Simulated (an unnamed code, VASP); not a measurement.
## One calculation of NbP, two programs

```xyz
4
Lattice="-1.6351 1.6351 5.6150 1.6351 -1.6351 5.6150 1.6351 1.6351 -5.6150" Properties=species:S:1:pos:R:3 pbc="T T T"
Nb    0.0000    0.0000    8.4205
Nb    1.6351    0.0000    5.6130
P     0.0000    0.0000    3.7374
P     1.6351    0.0000    0.9299
```

Alike in both runs: task single point; functional r2SCAN; k mesh 8 × 8 × 8; occupations fermi-dirac, width 0.02 eV; no spin polarisation.

|  | VASP | unnamed code |
| --- | --- | --- |
| version | VASP 6.6.1 | unnamed code |
| potentials or method | VASP PAW PBE potentials, release 64 (Nb_sv, P) | plane waves, PAW |
| plane-wave cutoff (eV) | 520 | 500 |
| valence electrons in the cell | 36 | 36 |

The unnamed code gave:

```
pressure (GPa)                                                : 13.9
traceless stress, the component that is largest in VASP (GPa) : -1.20
rms of the force components (eV/Å)                            : 0.018
```

Q: Which values does VASP return?

A: Pressure (GPa): 13.4; traceless stress, the component that is largest in VASP (GPa): -1.15; rms of the force components (eV/Å): 0.017.

VASP's potentials were made for PBE, not for r2SCAN. Atom by atom the forces differ by 0.001 eV/Å (rms over components). The functional is the same, so the differences come from potentials, cutoffs and numerics.

Cost of the runs:

|  | VASP | unnamed code |
| --- | --- | --- |
| wall time | not given | 19 s |
| run on | 1 core | 2 threads |
| processor | Intel Xeon 8259CL | Intel Xeon at 2.5 GHz (Skylake/Cascade Lake) |
| launch command | `mpirun -np 1 vasp_std > vasp.out` | `dft run input.yaml --threads 2 --pin off --max-ram 3686MiB --backend cpu --events-out ev --progress --plain --runs-dir out` |

Each run was timed once on a shared host, so it is rough. A time includes anything else that the run computed. The unnamed code was a development build.
